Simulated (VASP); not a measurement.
# SnO3 (R-3c) in VASP: single point with PBE

Aim: the single point of SnO3 with PBE.

Program: VASP 6.6.1. These are calculated values, not measurements. Logs are shortened: lines on timing, memory, paths and dates and some standing lists are left out, and cuts for length are marked.

### 1 The cell of the first run

The structure is trigonal, space group R-3c (No. 167). The conventional cell has a = 4.559 Å, b = 4.559 Å, c = 16.087 Å, α = 90.00°, β = 90.00°, γ = 120.00°. Within 2.8 Å of Sn (site symmetry -3) lie 6 O at 2.08 Å. O (site symmetry 2) has 2 Sn at 2.08 Å and 6 O at 2.41 to 2.75 Å within 2.8 Å.

### 2 Single point, PBE

INCAR

```
PREC = Accurate
ENCUT = 600
EDIFF = 1E-6
ISMEAR = 0
SIGMA = 0.2
LREAL = False
LASPH = True
NELM = 120
ALGO = Normal
ISIF = 2
LWAVE = False
LCHARG = False
GGA = PE
NBANDS = 42
GGA_COMPAT = False
```

KPOINTS

```
regular mesh
0
Gamma
  4 4 4
```

POSCAR

```
SnO3
1.0
    2.2794457071      1.3160385926      5.3624676087
   -2.2794457071      1.3160385926      5.3624676087
    0.0000000000     -2.6320771852      5.3624676087
Sn O
2 6
Direct
    0.0000000000      0.0000000000      0.0000000000
    0.5000000000      0.5000000000      0.5000000000
    0.0547231298      0.4452768702      0.7500000000
    0.7500000000      0.0547231298      0.4452768702
    0.4452768702      0.7500000000      0.0547231298
    0.9452768702      0.5547231298      0.2500000000
    0.2500000000      0.9452768702      0.5547231298
    0.5547231298      0.2500000000      0.9452768702
```

Potentials or basis: VASP PAW PBE potentials, release 64 (Sn_d, O).

The run is started by

```bash
cat potpaw_PBE.64/Sn_d/POTCAR potpaw_PBE.64/O/POTCAR > POTCAR
mpirun -np 1 vasp_std > vasp.out
```

OUTCAR:

```text
PREC = Accurate
   ENCUT = 600
   EDIFF = 1E-6
   ISMEAR = 0
   LREAL = False
   LASPH = True
   NELM = 120
   ISIF = 2
   GGA = PE

 ion  position               nearest neighbor table
   1  0.000  0.000  0.000-   5 2.08   8 2.08   6 2.08   3 2.08   7 2.08   4 2.08   2 3.76   2 3.76
                             2 3.76   2 3.76   2 3.76   2 3.76
   2  0.500  0.500  0.500-   4 2.08   7 2.08   6 2.08   3 2.08   5 2.08   8 2.08   1 3.76   1 3.76
                             1 3.76   1 3.76   1 3.76   1 3.76
   3  0.055  0.445  0.750-   1 2.08   2 2.08
   4  0.750  0.055  0.445-   2 2.08   1 2.08
   5  0.445  0.750  0.055-   1 2.08   2 2.08
   6  0.945  0.555  0.250-   1 2.08   2 2.08
   7  0.250  0.945  0.555-   2 2.08   1 2.08
   8  0.555  0.250  0.945-   1 2.08   2 2.08

  LATTYP: Found a trigonal (rhomboedric) cell.
 ALAT       =     5.9735993474
 COS(alpha) =     0.7087832715

  Lattice vectors:

 A1 = (   2.2794457071,   1.3160385926,   5.3624676087)
 A2 = (  -2.2794457071,   1.3160385926,   5.3624676087)
 A3 = (   0.0000000000,  -2.6320771852,   5.3624676087)

Analysis of symmetry for initial positions (statically):
=====================================================================
 Subroutine PRICEL returns:
 Original cell was already a primitive cell.

 Routine SETGRP: Setting up the symmetry group for a
 trigonal (rhombohedral) supercell.

 Subroutine GETGRP returns: Found 12 space group operations
 (whereof  6 operations were pure point group operations)
 out of a pool of 12 trial point group operations.

The static configuration has the point symmetry S_6 .
 The point group associated with its full space group is D_3d.

Analysis of symmetry for dynamics (positions and initial velocities):
=====================================================================
 Subroutine PRICEL returns:
 Original cell was already a primitive cell.

 Routine SETGRP: Setting up the symmetry group for a
 trigonal (rhombohedral) supercell.

 Subroutine GETGRP returns: Found 12 space group operations
 (whereof  6 operations were pure point group operations)
 out of a pool of 12 trial point group operations.

The dynamic configuration has the point symmetry S_6 .
 The point group associated with its full space group is D_3d.

 Subroutine INISYM returns: Found 12 space group operations
 (whereof  6 operations are pure point group operations),
 and found     1 'primitive' translations

----------------------------------------------------------------------------------------

                                     Primitive cell

  volume of cell :      96.5192

  direct lattice vectors                    reciprocal lattice vectors
     2.279445707  1.316038593  5.362467609     0.219351572  0.126642689  0.062160438
    -2.279445707  1.316038593  5.362467609    -0.219351572  0.126642689  0.062160438
     0.000000000 -2.632077185  5.362467609     0.000000000 -0.253285379  0.062160438

  length of vectors
     5.973599347  5.973599347  5.973599347     0.260801463  0.260801463  0.260801463

  position of ions in fractional coordinates (direct lattice)
     0.000000000  0.000000000  0.000000000
     0.500000000  0.500000000  0.500000000
     0.054723130  0.445276870  0.750000000
     0.750000000  0.054723130  0.445276870
     0.445276870  0.750000000  0.054723130
     0.945276870  0.554723130  0.250000000
     0.250000000  0.945276870  0.554723130
     0.554723130  0.250000000  0.945276870

  ion indices of the primitive-cell ions
   primitive index   ion index
                 1           1
                 2           2
                 3           3
                 4           4
                 5           5
                 6           6
                 7           7
                 8           8

----------------------------------------------------------------------------------------

 KPOINTS: regular mesh

Automatic generation of k-mesh.
 Grid dimensions read from file:
 generate k-points for:    4    4    4

 Generating k-lattice:

  Cartesian coordinates                     Fractional coordinates (reciprocal lattice)
     0.054837893  0.031660672  0.015540109     0.250000000  0.000000000 -0.000000000
    -0.054837893  0.031660672  0.015540109     0.000000000  0.250000000 -0.000000000
     0.000000000 -0.063321345  0.015540109    -0.000000000 -0.000000000  0.250000000

  Length of vectors
     0.065200366  0.065200366  0.065200366

  Shift w.r.t. Gamma in fractional coordinates (k-lattice)
     0.000000000  0.000000000  0.000000000

 Subroutine IBZKPT returns following result:
 ===========================================

 Found     13 irreducible k-points:

 Following reciprocal coordinates:
            Coordinates               Weight
  0.000000  0.000000  0.000000      1.000000
  0.250000  0.000000  0.000000      6.000000
  0.500000  0.000000  0.000000      3.000000
  0.250000  0.250000  0.000000      6.000000
  0.500000  0.250000  0.000000     12.000000
 -0.250000  0.250000  0.000000      6.000000
  0.500000  0.500000  0.000000      3.000000
  0.250000  0.250000  0.250000      2.000000
  0.500000  0.250000  0.250000      6.000000
 -0.250000  0.250000  0.250000      6.000000
  0.500000  0.500000  0.250000      6.000000
 -0.250000  0.500000  0.250000      6.000000
  0.500000  0.500000  0.500000      1.000000
   k-points           NKPTS =     13   k-points in BZ     NKDIM =     13   number of bands    NBANDS=     42
   number of dos      NEDOS =    301   number of ions     NIONS =      8
   total plane-waves  NPLWV = 110592
   dimension x,y,z NGX =    48 NGY =   48 NGZ =   48
   dimension x,y,z NGXF=    96 NGYF=   96 NGZF=   96
   ions per type =               2   6
   NGX,Y,Z   is equivalent  to a cutoff of  13.36, 13.36, 13.36 a.u.
   NGXF,Y,Z  is equivalent  to a cutoff of  26.72, 26.72, 26.72 a.u.
 SYSTEM =  unknown system
   PREC   = accura    normal or accurate (medium, high low for compatibility)
   ISTART =      0    job   : 0-new  1-cont  2-samecut
   ICHARG =      2    charge: 1-file 2-atom 10-const
   ISPIN  =      1    spin polarized calculation?
   LNONCOLLINEAR =      F non collinear calculations
   LSORBIT =      F    spin-orbit coupling
   LASPH  =      T    aspherical Exc in radial PAW
   ENCUT  =  600.0 eV  44.10 Ry    6.64 a.u.  11.93 11.93 11.93*2*pi/ulx,y,z
   NELM   =    120;   NELMIN=  2; NELMDL= -5     # of ELM steps
   EDIFF  = 0.1E-05   stopping-criterion for ELM
   LREAL  =      F    real-space projection
   EDIFFG = 0.1E-04   stopping-criterion for IOM
   NSW    =      0    number of steps for IOM
   IBRION =     -1    ionic relax: 0-MD 1-quasi-New 2-CG
   NFREE  =      0    steps in history (QN), initial steepest desc. (CG)
   ISIF   =      2    stress and relaxation
   ISYM   =      2    0-nonsym 1-usesym 2-fastsym
   POTIM  = 0.5000    time-step for ionic-motion
   TEBEG  =    0.0;   TEEND  =   0.0 temperature during run
   PSTRESS=    0.0 pullay stress
   NELECT =      64.0000    total number of electrons
   NUPDOWN=      -1.0000    fix difference up-down
   EMIN   =  10.00;   EMAX   =-10.00  energy-range for DOS
   EFERMI =   0.00;   METHOD = LEGACY
   ISMEAR =     0;   SIGMA  =   0.20  broadening in eV -4-tet -1-fermi 0-gaus
   EFERMI_NEDOS =   21; number of points for ismear=-14 and -15
   IALGO  =     38    algorithm
   IMIX   =      4    mixing-type and parameters
     AMIX     =   0.40;   BMIX     =  1.00
     AMIX_MAG =   1.60;   BMIX_MAG =  1.00
  volume/ion in A,a.u.               =      12.06        81.42
  Fermi-wavevector in a.u.,A,eV,Ry     =   1.427568  2.697713 27.728009  2.037951
  Thomas-Fermi vector in A             =   2.547724
   LORBIT       =      0    0 simple, 1 ext, 2 COOP (PROOUT), +10 PAW based schemes
   GGA     = PE    functional components
   LHFCALC =     F    Hartree Fock is set to
   AEXX    =    0.0000 exact exchange contribution
   IVDW    =     0    specifies the selected vdW correction
   LEPSILON=     F    determine dielectric tensor
   LRPA    =     F    only Hartree local field effects (RPA)
 non-spin polarized calculation
 Gauss-broadening in eV      SIGMA  =   0.20
  energy-cutoff  :      600.00
  volume of cell :       96.52
 maximum number of plane-waves:      3235
   NGX = 23   NGY = 23   NGZ = 23

 number of electron      63.9999998 magnetization

 Free energy of the ion-electron system (eV)
  ---------------------------------------------------
  ext. energy  EPLUGINS =         0.00000000
  ---------------------------------------------------
  free energy    TOTEN  =       -40.80543413 eV

  energy without entropy =      -40.67033694  energy(sigma->0) =      -40.73788553

 E-fermi :   3.7960     XC(G=0): -10.8710

 val. band max:        3.6745251229   @ k =   0.5000   0.5000   0.0000
 cond. band min:       3.8226555517   @ k =   0.5000   0.5000   0.0000
 fundamental gap:      0.1481304288
 Fermi energy:         3.7959653128

 k-point     1 :       0.0000    0.0000    0.0000
  band No.  band energies     occupation
      1     -16.7438      2.00000
      2     -16.7438      2.00000
      3     -16.1244      2.00000
      4     -16.1244      2.00000
      5     -15.9722      2.00000
      6     -15.9722      2.00000
[... 34 lines left out ...]
     41      15.4277      0.00000
     42      15.9950      0.00000

 k-point     2 :       0.2500    0.0000    0.0000
  band No.  band energies     occupation
      1     -16.6897      2.00000
      2     -16.6774      2.00000
      3     -16.2578      2.00000
      4     -16.2422      2.00000
      5     -15.9644      2.00000
      6     -15.9630      2.00000
[... 34 lines left out ...]
     41      14.6666      0.00000
     42      16.7228      0.00000

 k-point     3 :       0.5000    0.0000    0.0000
  band No.  band energies     occupation
      1     -16.5167      2.00000
      2     -16.5167      2.00000
      3     -16.4815      2.00000
      4     -16.4815      2.00000
      5     -15.9454      2.00000
      6     -15.9454      2.00000
[... 34 lines left out ...]
     41      15.7832      0.00000
     42      15.7832      0.00000

 k-point     4 :       0.2500    0.2500    0.0000
  band No.  band energies     occupation
      1     -16.7686      2.00000
      2     -16.5812      2.00000
      3     -16.3970      2.00000
      4     -16.1223      2.00000
      5     -15.9704      2.00000
      6     -15.9605      2.00000
[... 349 lines left out ...]
     41      15.4695      0.00000
     42      15.7081      0.00000

 k-point    12 :      -0.2500    0.5000    0.2500
  band No.  band energies     occupation
      1     -16.6867      2.00000
      2     -16.6867      2.00000
      3     -16.3092      2.00000
      4     -16.3092      2.00000
      5     -15.9593      2.00000
      6     -15.9593      2.00000
[... 34 lines left out ...]
     41      16.0433      0.00000
     42      16.0434      0.00000

 k-point    13 :       0.5000    0.5000    0.5000
  band No.  band energies     occupation
      1     -16.4628      2.00000
      2     -16.4628      2.00000
      3     -16.4628      2.00000
      4     -16.4628      2.00000
      5     -15.9431      2.00000
      6     -15.9431      2.00000
[... 34 lines left out ...]
     41      14.7604      0.00000
     42      14.7604      0.00000

------------------------ aborting loop because EDIFF is reached ----------------------------------------

  FORCE on cell =-STRESS in cart. coord.  units (eV):
  Direction    XX          YY          ZZ          XY          YZ          ZX
  --------------------------------------------------------------------------------------
  -------------------------------------------------------------------------------------
  Total        0.4242676      0.4242676      0.7167599      0.0000000      0.0000000     -0.0000000
  in kB        7.0426587      7.0426587     11.8979042      0.0000000      0.0000000     -0.0000000
  external PRESSURE =       8.6610739 kB  Pullay stress =       0.0000000 kB

 VOLUME and BASIS-vectors are now :
 -----------------------------------------------------------------------------
  energy-cutoff  :      600.00
  volume of cell :       96.52
      direct lattice vectors                 reciprocal lattice vectors
     2.279445707  1.316038593  5.362467609     0.219351572  0.126642689  0.062160438
    -2.279445707  1.316038593  5.362467609    -0.219351572  0.126642689  0.062160438
     0.000000000 -2.632077185  5.362467609     0.000000000 -0.253285379  0.062160438

 POSITION                                       TOTAL-FORCE (eV/Angst)
 -----------------------------------------------------------------------------------
      0.00000      0.00000      0.00000         0.000000      0.000000      0.000000
      0.00000      0.00000      8.04370         0.000000     -0.000000      0.000000
     -0.89025     -1.31604      6.70308        -0.070351      0.000000     -0.000000
      1.58485     -0.11296      6.70308         0.035175     -0.060926      0.000000
     -0.69460      1.42899      6.70308         0.035175      0.060926      0.000000
      0.89025      1.31604      9.38432         0.070351      0.000000     -0.000000
     -1.58485      0.11296      9.38432        -0.035175      0.060926      0.000000
      0.69460     -1.42899      9.38432        -0.035175     -0.060926      0.000000
 -----------------------------------------------------------------------------------
    total drift:                                0.000000     -0.000000      0.000000

  FREE ENERGIE OF THE ION-ELECTRON SYSTEM (eV)
  ---------------------------------------------------
  free  energy   TOTEN  =       -40.8054341254 eV

  energy  without entropy=      -40.6703369417  energy(sigma->0) =      -40.73788553
```

Run time: 85 s. Hardware: 1 thread of Intel Xeon (Emerald Rapids), shared host; peak memory 0.33 GiB.

Results:

```yaml
Free_energy: -40.8054 eV
Pressure: 0.9 GPa
Largest_force: 0.070 eV/Å
Band_gap_on_the_k_mesh: zero (bands 32 and 33 overlap by 0.55 eV)
```

Forces in eV/Å, atoms in the order of the input:
```
Sn   0.000  0.000  0.000
Sn   0.000  0.000  0.000
O   -0.070  0.000  0.000
O    0.035 -0.061  0.000
O    0.035  0.061  0.000
O    0.070  0.000  0.000
O   -0.035  0.061  0.000
O   -0.035 -0.061  0.000
```

Caveat: the k points lie up to 0.41 Å⁻¹ apart, too coarse for converged energies and pressures of a metal; semilocal functionals underestimate gaps, and a narrow one can read as zero; spin-orbit coupling is left out, which moves the levels of the heavy elements.

The gap in the log of VASP goes by the Fermi energy; the results here count the filled bands.